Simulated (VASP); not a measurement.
# ZnCd2S3 (P4/mmm) in VASP: further runs

ZnCd2S3 is run at these levels: PBE; tasks: single point.

Everything below comes from runs of VASP 6.6.1. Logs are shortened: lines on timing, memory, paths and dates and some standing lists are left out, and cuts for length are marked.

## Step 1: The cell of the first run

The structure is tetragonal, space group P4/mmm (No. 123). Conventional cell: a = 4.894 Å, b = 4.894 Å, c = 5.536 Å, α = 90.00°, β = 90.00°, γ = 90.00°. Within 3.2 Å of Zn (site symmetry 4/mmm) lie 4 S at 2.45 Å. Cd (site symmetry mmm) has 6 S at 2.77 to 3.69 Å and 4 Cd at 3.46 Å and 4 Zn at 3.69 Å within 3.7 Å. Within 3.2 Å of S (site symmetry mmm) lie 2 Zn at 2.45 Å and 2 S at 2.45 Å and 2 Cd at 2.77 Å. S (site symmetry 4/mmm) has 4 S at 2.45 Å within 3.2 Å.

The cell was generated, and may not be a known phase.

## Step 2: Single point, PBE

Contents of INCAR:

```
PREC = Accurate
ENCUT = 520
EDIFF = 1E-6
ISMEAR = 0
SIGMA = 0.1
LREAL = False
LASPH = True
NELM = 80
ALGO = Normal
ISIF = 2
LWAVE = False
LCHARG = False
GGA = PE
NBANDS = 36
```

Contents of KPOINTS:

```
Automatic mesh
0
Gamma
  4 4 2
```

Contents of POSCAR:

```
ZnCd2S3
1.0
    4.8940323453      0.0000000000      0.0000000000
    0.0000000000      4.8940323453      0.0000000000
    0.0000000000      0.0000000000      5.5358584635
Zn Cd S
1 2 3
Direct
    0.5000000000      0.5000000000      0.5000000000
    0.0000000000      0.5000000000      0.0000000000
    0.5000000000      0.0000000000      0.0000000000
    0.0000000000      0.5000000000      0.5000000000
    0.5000000000      0.0000000000      0.5000000000
    0.0000000000      0.0000000000      0.5000000000
```

Potentials or basis: VASP PAW PBE potentials, release 64 (Zn, Cd, S).

Started as:

```sh
$ cat potpaw_PBE.64/Zn/POTCAR potpaw_PBE.64/Cd/POTCAR potpaw_PBE.64/S/POTCAR > POTCAR
$ mpirun -np 1 vasp_std > vasp.out
```

OUTCAR:

```text
PREC = Accurate
   ENCUT = 520
   EDIFF = 1E-6
   ISMEAR = 0
   LREAL = False
   LASPH = True
   NELM = 80
   ISIF = 2
   GGA = PE

 ion  position               nearest neighbor table
   1  0.500  0.500  0.500-   4 2.45   5 2.45   5 2.45   4 2.45
   2  0.000  0.500  0.000-   4 2.77   4 2.77   3 3.46   3 3.46   3 3.46   3 3.46
   3  0.500  0.000  0.000-   5 2.77   5 2.77   2 3.46   2 3.46   2 3.46   2 3.46
   4  0.000  0.500  0.500-   1 2.45   6 2.45   6 2.45   1 2.45   2 2.77   2 2.77
   5  0.500  0.000  0.500-   1 2.45   6 2.45   1 2.45   6 2.45   3 2.77   3 2.77
   6  0.000  0.000  0.500-   4 2.45   5 2.45   4 2.45   5 2.45

  LATTYP: Found a simple tetragonal cell.
 ALAT       =     4.8940323453
 C/A-ratio  =     1.1311446417

  Lattice vectors:

 A1 = (   4.8940323453,   0.0000000000,   0.0000000000)
 A2 = (   0.0000000000,   4.8940323453,   0.0000000000)
 A3 = (   0.0000000000,   0.0000000000,   5.5358584635)

Analysis of symmetry for initial positions (statically):
=====================================================================
 Subroutine PRICEL returns:
 Original cell was already a primitive cell.

 Routine SETGRP: Setting up the symmetry group for a
 simple tetragonal supercell.

 Subroutine GETGRP returns: Found 16 space group operations
 (whereof 16 operations were pure point group operations)
 out of a pool of 16 trial point group operations.

The static configuration has the point symmetry D_4h.

Analysis of symmetry for dynamics (positions and initial velocities):
=====================================================================
 Subroutine PRICEL returns:
 Original cell was already a primitive cell.

 Routine SETGRP: Setting up the symmetry group for a
 simple tetragonal supercell.

 Subroutine GETGRP returns: Found 16 space group operations
 (whereof 16 operations were pure point group operations)
 out of a pool of 16 trial point group operations.

The dynamic configuration has the point symmetry D_4h.

 Subroutine INISYM returns: Found 16 space group operations
 (whereof 16 operations are pure point group operations),
 and found     1 'primitive' translations

----------------------------------------------------------------------------------------

                                     Primitive cell

  volume of cell :     132.5924

  direct lattice vectors                    reciprocal lattice vectors
     4.894032345  0.000000000  0.000000000     0.204330484  0.000000000  0.000000000
     0.000000000  4.894032345  0.000000000     0.000000000  0.204330484  0.000000000
     0.000000000  0.000000000  5.535858464     0.000000000  0.000000000  0.180640457

  length of vectors
     4.894032345  4.894032345  5.535858464     0.204330484  0.204330484  0.180640457

  position of ions in fractional coordinates (direct lattice)
     0.500000000  0.500000000  0.500000000
     0.000000000  0.500000000  0.000000000
     0.500000000  0.000000000  0.000000000
     0.000000000  0.500000000  0.500000000
     0.500000000  0.000000000  0.500000000
     0.000000000  0.000000000  0.500000000

  ion indices of the primitive-cell ions
   primitive index   ion index
                 1           1
                 2           2
                 3           3
                 4           4
                 5           5
                 6           6

----------------------------------------------------------------------------------------

 KPOINTS: Automatic mesh

Automatic generation of k-mesh.
 Grid dimensions read from file:
 generate k-points for:    4    4    2

 Generating k-lattice:

  Cartesian coordinates                     Fractional coordinates (reciprocal lattice)
     0.051082621  0.000000000  0.000000000     0.250000000  0.000000000  0.000000000
     0.000000000  0.051082621  0.000000000     0.000000000  0.250000000  0.000000000
     0.000000000  0.000000000  0.090320228     0.000000000  0.000000000  0.500000000

  Length of vectors
     0.051082621  0.051082621  0.090320228

  Shift w.r.t. Gamma in fractional coordinates (k-lattice)
     0.000000000  0.000000000  0.000000000

 Subroutine IBZKPT returns following result:
 ===========================================

 Found     12 irreducible k-points:

 Following reciprocal coordinates:
            Coordinates               Weight
  0.000000  0.000000  0.000000      1.000000
  0.250000  0.000000  0.000000      4.000000
  0.500000  0.000000  0.000000      2.000000
  0.250000  0.250000  0.000000      4.000000
  0.500000  0.250000  0.000000      4.000000
  0.500000  0.500000  0.000000      1.000000
  0.000000  0.000000  0.500000      1.000000
  0.250000  0.000000  0.500000      4.000000
  0.500000  0.000000  0.500000      2.000000
  0.250000  0.250000  0.500000      4.000000
  0.500000  0.250000  0.500000      4.000000
  0.500000  0.500000  0.500000      1.000000
   k-points           NKPTS =     12   k-points in BZ     NKDIM =     12   number of bands    NBANDS=     36
   number of dos      NEDOS =    301   number of ions     NIONS =      6
   total plane-waves  NPLWV =  54432
   dimension x,y,z NGX =    36 NGY =   36 NGZ =   42
   dimension x,y,z NGXF=    72 NGYF=   72 NGZF=   84
   ions per type =               1   2   3
   NGX,Y,Z   is equivalent  to a cutoff of  12.23, 12.23, 12.61 a.u.
   NGXF,Y,Z  is equivalent  to a cutoff of  24.46, 24.46, 25.23 a.u.
 SYSTEM =  unknown system
   PREC   = accura    normal or accurate (medium, high low for compatibility)
   ISTART =      0    job   : 0-new  1-cont  2-samecut
   ICHARG =      2    charge: 1-file 2-atom 10-const
   ISPIN  =      1    spin polarized calculation?
   LNONCOLLINEAR =      F non collinear calculations
   LSORBIT =      F    spin-orbit coupling
   LASPH  =      T    aspherical Exc in radial PAW
   ENCUT  =  520.0 eV  38.22 Ry    6.18 a.u.   9.10  9.10 10.29*2*pi/ulx,y,z
   NELM   =     80;   NELMIN=  2; NELMDL= -5     # of ELM steps
   EDIFF  = 0.1E-05   stopping-criterion for ELM
   LREAL  =      F    real-space projection
   EDIFFG = 0.1E-04   stopping-criterion for IOM
   NSW    =      0    number of steps for IOM
   IBRION =     -1    ionic relax: 0-MD 1-quasi-New 2-CG
   NFREE  =      0    steps in history (QN), initial steepest desc. (CG)
   ISIF   =      2    stress and relaxation
   ISYM   =      2    0-nonsym 1-usesym 2-fastsym
   POTIM  = 0.5000    time-step for ionic-motion
   TEBEG  =    0.0;   TEEND  =   0.0 temperature during run
   PSTRESS=    0.0 pullay stress
   NELECT =      54.0000    total number of electrons
   NUPDOWN=      -1.0000    fix difference up-down
   EMIN   =  10.00;   EMAX   =-10.00  energy-range for DOS
   EFERMI =   0.00;   METHOD = LEGACY
   ISMEAR =     0;   SIGMA  =   0.10  broadening in eV -4-tet -1-fermi 0-gaus
   EFERMI_NEDOS =   21; number of points for ismear=-14 and -15
   IALGO  =     38    algorithm
   IMIX   =      4    mixing-type and parameters
     AMIX     =   0.40;   BMIX     =  1.00
     AMIX_MAG =   1.60;   BMIX_MAG =  1.00
  volume/ion in A,a.u.               =      22.10       149.13
  Fermi-wavevector in a.u.,A,eV,Ry     =   1.213482  2.293148 20.035091  1.472538
  Thomas-Fermi vector in A             =   2.348932
   LORBIT       =      0    0 simple, 1 ext, 2 COOP (PROOUT), +10 PAW based schemes
   GGA     = PE    functional components
   LHFCALC =     F    Hartree Fock is set to
   AEXX    =    0.0000 exact exchange contribution
   IVDW    =     0    specifies the selected vdW correction
   LEPSILON=     F    determine dielectric tensor
   LRPA    =     F    only Hartree local field effects (RPA)
 non-spin polarized calculation
 Gauss-broadening in eV      SIGMA  =   0.10
  energy-cutoff  :      520.00
  volume of cell :      132.59
 maximum number of plane-waves:      3624
   NGX = 19   NGY = 19   NGZ = 21

 number of electron      53.9999992 magnetization

 Free energy of the ion-electron system (eV)
  ---------------------------------------------------
  ext. energy  EPLUGINS =         0.00000000
  ---------------------------------------------------
  free energy    TOTEN  =       -14.63543711 eV

  energy without entropy =      -14.62877208  energy(sigma->0) =      -14.63210460

 E-fermi :   3.4922     XC(G=0):  -9.7954

 val. band max:        3.4480808172   @ k =   0.5000   0.0000   0.5000
 cond. band min:       3.7487781205   @ k =   0.5000   0.5000   0.0000
 fundamental gap:      0.3006973032
 Fermi energy:         3.4921914129

 k-point     1 :       0.0000    0.0000    0.0000
  band No.  band energies     occupation
      1     -12.5024      2.00000
      2      -9.9991      2.00000
      3      -7.3541      2.00000
      4      -5.3421      2.00000
      5      -5.2158      2.00000
      6      -5.1180      2.00000
[... 28 lines left out ...]
     35       8.3935      0.00000
     36       8.3935      0.00000

 k-point     2 :       0.2500    0.0000    0.0000
  band No.  band energies     occupation
      1     -12.2308      2.00000
      2     -10.2849      2.00000
      3      -7.8839      2.00000
      4      -5.2643      2.00000
      5      -5.1564      2.00000
      6      -5.1003      2.00000
[... 28 lines left out ...]
     35       8.6777      0.00000
     36       9.7552      0.00000

 k-point     3 :       0.5000    0.0000    0.0000
  band No.  band energies     occupation
      1     -11.7528      2.00000
      2     -10.8614      2.00000
      3      -8.1137      2.00000
      4      -5.0648      2.00000
      5      -5.0550      2.00000
      6      -5.0531      2.00000
[... 28 lines left out ...]
     35       8.8443      0.00000
     36       9.1819      0.00000
[... 274 lines left out ...]
 k-point    11 :       0.5000    0.2500    0.5000
  band No.  band energies     occupation
      1     -11.3778      2.00000
      2     -10.6664      2.00000
      3      -9.0047      2.00000
      4      -5.3552      2.00000
      5      -5.3394      2.00000
      6      -5.2781      2.00000
[... 28 lines left out ...]
     35       8.4819      0.00000
     36       9.1749      0.00000

 k-point    12 :       0.5000    0.5000    0.5000
  band No.  band energies     occupation
      1     -10.5575      2.00000
      2     -10.5575      2.00000
      3     -10.2857      2.00000
      4      -5.4251      2.00000
      5      -5.3649      2.00000
      6      -5.3649      2.00000
[... 28 lines left out ...]
     35       8.2180      0.00000
     36       8.2180      0.00000

------------------------ aborting loop because EDIFF is reached ----------------------------------------

  FORCE on cell =-STRESS in cart. coord.  units (eV):
  Direction    XX          YY          ZZ          XY          YZ          ZX
  --------------------------------------------------------------------------------------
  -------------------------------------------------------------------------------------
  Total        0.3315468      0.3315468      0.1295748      0.0000000      0.0000000      0.0000000
  in kB        4.0062388      4.0062388      1.5657145      0.0000000      0.0000000      0.0000000
  external PRESSURE =       3.1927307 kB  Pullay stress =       0.0000000 kB

 VOLUME and BASIS-vectors are now :
 -----------------------------------------------------------------------------
  energy-cutoff  :      520.00
  volume of cell :      132.59
      direct lattice vectors                 reciprocal lattice vectors
     4.894032345  0.000000000  0.000000000     0.204330484  0.000000000  0.000000000
     0.000000000  4.894032345  0.000000000     0.000000000  0.204330484  0.000000000
     0.000000000  0.000000000  5.535858464     0.000000000  0.000000000  0.180640457

 POSITION                                       TOTAL-FORCE (eV/Angst)
 -----------------------------------------------------------------------------------
      2.44702      2.44702      2.76793         0.000000      0.000000      0.000000
      0.00000      2.44702      0.00000         0.000000      0.000000      0.000000
      2.44702      0.00000      0.00000         0.000000      0.000000      0.000000
      0.00000      2.44702      2.76793         0.000000      0.000000      0.000000
      2.44702      0.00000      2.76793         0.000000      0.000000      0.000000
      0.00000      0.00000      2.76793         0.000000      0.000000      0.000000
 -----------------------------------------------------------------------------------
    total drift:                                0.000000      0.000000     -0.000000

  FREE ENERGIE OF THE ION-ELECTRON SYSTEM (eV)
  ---------------------------------------------------
  free  energy   TOTEN  =       -14.6354371146 eV

  energy  without entropy=      -14.6287720848  energy(sigma->0) =      -14.63210460
```

It took 26 s on 1 thread of AMD EPYC 9R45 (Zen 5), shared host; peak memory 0.21 GiB.

What came out:

```yaml
Free_energy: -14.6354 eV
Pressure: 0.3 GPa
Band_gap_on_the_k_mesh: zero (bands 27 and 28 overlap by 2.28 eV)
```

Levels at points of the mesh, in eV from the Fermi level:
```tsv
k point	band 23	band 24	band 25	band 26	band 27	band 28	band 29	band 30	band 31	band 32
(0.00, 0.00, 0.00)	-3.87	-3.87	-3.49	-1.07	-1.00	1.15	2.36	2.36	4.04	4.17
(0.50, 0.00, 0.00)	-4.39	-2.70	-2.49	-2.10	-1.75	-1.44	2.85	2.88	4.17	4.22
(0.50, 0.50, 0.00)	-2.72	-1.88	-1.88	-1.51	-1.51	-1.42	-1.26	0.26	0.26	1.56
(0.00, 0.00, 0.50)	-3.75	-3.46	-1.49	-1.35	-0.07	1.18	1.18	2.56	3.70	4.18
(0.50, 0.00, 0.50)	-4.77	-2.16	-1.90	-1.58	-0.04	0.42	2.74	2.92	3.00	3.16
(0.50, 0.50, 0.50)	-2.70	-1.89	-1.89	-1.57	-1.34	-1.14	1.44	1.44	1.84	3.87
```

Caveat: the k points lie up to 0.57 Å⁻¹ apart, too coarse for converged energies and pressures of a metal.

## Step 3: Single point, PBE

This run uses another cell than the first one, of 23.58 Å³/atom.

Contents of INCAR:

```
SYSTEM = ZnCd2S3
PREC     = Accurate       ! precision mode
ENCUT    = 520            ! plane-wave cutoff, eV
EDIFF    = 1E-6           ! SCF threshold, eV
ISMEAR   = 0              ! smearing method
SIGMA    = 0.1            ! smearing width, eV
LREAL    = .False.        ! projectors in reciprocal space
LASPH    = .True.         ! aspherical terms in the spheres
NELM     = 60             ! most SCF steps
ALGO     = Normal         ! electronic algorithm
ISIF     = 2              ! what is computed and relaxed
LWAVE    = .False.        ! write WAVECAR
LCHARG   = .False.        ! write CHGCAR
GGA      = PE             ! functional
NBANDS   = 36             ! bands
```

Contents of KPOINTS:

```
Automatic mesh
0
Gamma
  4 4 2
  0 0 0
```

Edit POSCAR of step 2 so:

```diff
@@ -2,5 +2,5 @@
 1.0
-    4.8940323453      0.0000000000      0.0000000000
-    0.0000000000      4.8940323453      0.0000000000
-    0.0000000000      0.0000000000      5.5358584635
+    4.0957506800      0.0000000000      0.0000000000
+    0.0000000000      4.0957506800      0.0000000000
+    0.0000000000      0.0000000000      8.4325193300
 Zn Cd S
```

Potentials or basis: VASP PAW PBE potentials, release 64 (Zn, Cd, S).

Started as:

```sh
$ cat potpaw_PBE.64/Zn/POTCAR potpaw_PBE.64/Cd/POTCAR potpaw_PBE.64/S/POTCAR > POTCAR
$ mpirun -np 1 vasp_std > vasp.out
```

It took 33 s on 1 thread of AMD EPYC 9R45 (Zen 5), shared host; peak memory 0.22 GiB.

The run converged. Its results:

```yaml
Free_energy: -9.1727 eV
Pressure: 27.7 GPa
Band_gap_on_the_k_mesh: zero (bands 27 and 28 overlap by 1.18 eV)
```

Stress tensor (GPa, compression positive):
```
42.08  0.00  0.00
 0.00 42.08  0.00
 0.00  0.00 -1.06
```

Levels at points of the mesh, in eV from the Fermi level:
```tsv
k point	band 23	band 24	band 25	band 26	band 27	band 28	band 29	band 30	band 31	band 32
(0.00, 0.00, 0.00)	-3.58	-3.58	-1.87	-0.04	0.80	2.39	2.78	2.78	3.79	3.80
(0.50, 0.00, 0.00)	-4.14	-3.61	-3.59	-0.56	-0.21	0.27	2.53	2.78	4.90	5.04
(0.50, 0.50, 0.00)	-2.51	-0.92	-0.92	-0.88	-0.86	-0.35	-0.35	1.24	1.74	2.77
(0.00, 0.00, 0.50)	-3.58	-3.58	-1.87	-0.53	0.56	2.72	2.72	2.86	3.79	4.39
(0.50, 0.00, 0.50)	-4.11	-3.47	-3.33	-0.56	-0.24	0.28	1.95	2.20	4.34	5.54
(0.50, 0.50, 0.50)	-2.51	-0.98	-0.78	-0.76	-0.76	-0.38	-0.38	1.57	1.74	2.74
```

Caveat: the k points lie up to 0.38 Å⁻¹ apart, too coarse for converged energies and pressures of a metal.

The gap in the log of VASP goes by the Fermi energy; the results here count the filled bands.